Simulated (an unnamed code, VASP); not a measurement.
# HfO2 in VASP and in the unnamed code

```xyz
27
Lattice="14.1000 0.0000 0.0000 0.0000 12.9000 0.0000 0.0000 0.0000 8.4166" Properties=species:S:1:pos:R:3 pbc="T T T"
Hf    8.9897    6.4500    0.2158
Hf    4.9208    6.4500    5.6210
Hf    5.8750    6.4500    2.6612
Hf    5.8798    4.8249   -0.2132
Hf    8.9356    4.6053    2.9322
Hf    7.7742    8.1469    5.6685
Hf    5.8798    8.0751   -0.2132
Hf    8.9356    8.2947    2.9322
Hf    7.7742    4.7531    5.6685
O     6.7935    6.4500    4.7667
O     9.7464    8.0104    1.0857
O     7.3324    3.9647    3.7681
O     5.6030    8.2636    6.1309
O     8.1551    6.4500    2.5809
O     4.6414    6.4500    7.7125
O     9.7464    4.8896    1.0857
O     7.3324    8.9353    3.7681
O     5.6030    4.6364    6.1309
O     5.4027    8.0991    1.6845
O     9.6109    8.1448    4.7024
O     7.6172    4.0862    7.5795
O     6.9546    6.4500    0.3431
O     5.4027    4.8009    1.6845
O     9.6109    4.7552    4.7024
O     7.6172    8.8138    7.5795
O     4.2728    6.4500    3.8067
O     8.5756    6.4500    6.6137
```

Alike in both runs: task single point; functional PBEsol; k mesh 1 × 1 × 4; occupations gaussian, width 0.05 eV; no spin polarisation.

```csv
,VASP,unnamed code
version,VASP 6.6.1,unnamed code
potentials or method,"VASP PAW PBE potentials, release 64 (Hf_pv, O)","scalar-relativistic, plane waves, PAW"
plane-wave cutoff (eV),520,420
valence electrons in the cell,198,342
```

The unnamed code gave:

```
gap on the k mesh at the Fermi level (eV) : 3.50
rms of the force components (eV/Å)        : 0.005
```

Problem. Which values does VASP return?

Solution. gap on the k mesh at the Fermi level (eV): 3.48; rms of the force components (eV/Å): 0.072.

VASP's potentials were made for PBE, not for PBEsol. VASP's potentials hold 198 valence electrons a cell and the unnamed code's 342, so a difference there can come from the potentials and not from the codes.

Spin-orbit coupling is off throughout.

Run times:

|  | VASP | unnamed code |
| --- | --- | --- |
| wall time | not given | 24 s |
| run on | 1 MPI rank | 4 threads |
| processor | AMD EPYC 7R13 (Zen 3) | Intel Xeon Platinum 8375C (Ice Lake) |
| GPUs | 1 NVIDIA H100 GPU | none |
| launch command | `mpirun -np 1 vasp_std > vasp.out` | `dft run input.yaml --threads 4 --pin off --max-ram 11264MiB --backend cpu --events-out ev --progress --plain --runs-dir out` |

Each run was timed once on a shared host, so it is rough. A run may also have computed things that aren't shown. The unnamed code was a development build.
